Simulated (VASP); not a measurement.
Set up this calculation in VASP 6.6.1, as the native input.

```
Task                   : single point
Functional             : LDA
Potentials or basis    : VASP PAW LDA potentials, release 64 (B)
Cutoff                 : 520 eV
k mesh                 : 33 × 33 × 14
Occupations            : gaussian, width 0.15 eV
Spin                   : no spin polarisation
Dipole correction      : no
Further INCAR settings : ALGO = Normal; EDIFF = 1e-07; NBANDS = 8
```

The structure of B lies in POSCAR:

```
B
1.0
    1.7024335758      0.0000000000      0.0000000000
   -0.8512167879      1.5185812466      0.0000000000
    0.0000000000      0.0000000000      3.6354228500
B
1
Direct
    0.0000000000      0.0000000000      0.0000000000
```

This cell differs from its parent crystal: strain +0.0300 x Voigt [0, 1, 0, 0, 0, 0].

One way to write it, as run:

INCAR

```
PREC = Accurate ; ENCUT = 520
EDIFF = 1E-7 ; ISMEAR = 0
SIGMA = 0.15 ; LREAL = False
LASPH = True ; NELM = 100
ALGO = Normal ; ISIF = 2
LWAVE = False ; LCHARG = False
GGA = CA ; NBANDS = 8
```

KPOINTS

```
Automatic mesh
0
Gamma
  33 33 14
```

Potentials or basis: VASP PAW LDA potentials, release 64 (B).

Command:

```console
$ cat potpaw_LDA.64/B/POTCAR > POTCAR
$ mpirun -np 1 vasp_std > vasp.out
```

It gave:

* Pressure: -10.1 GPa
* Band gap on the k mesh: zero (an odd number of electrons rules out a gap without spin polarisation)

Caveat: the cell differs from its parent crystal (strain +0.0300 x Voigt [0, 1, 0, 0, 0, 0]); the stress differs along the axes, from -20 to -1 GPa; an odd number of electrons without spin polarisation forces a metal; a magnetic or distorted state may lie lower.

Wall time 66 s on 1 thread of AMD EPYC 9R45 96-Core Processor (Zen 5), with other jobs on the host, peak memory 0.21 GiB.
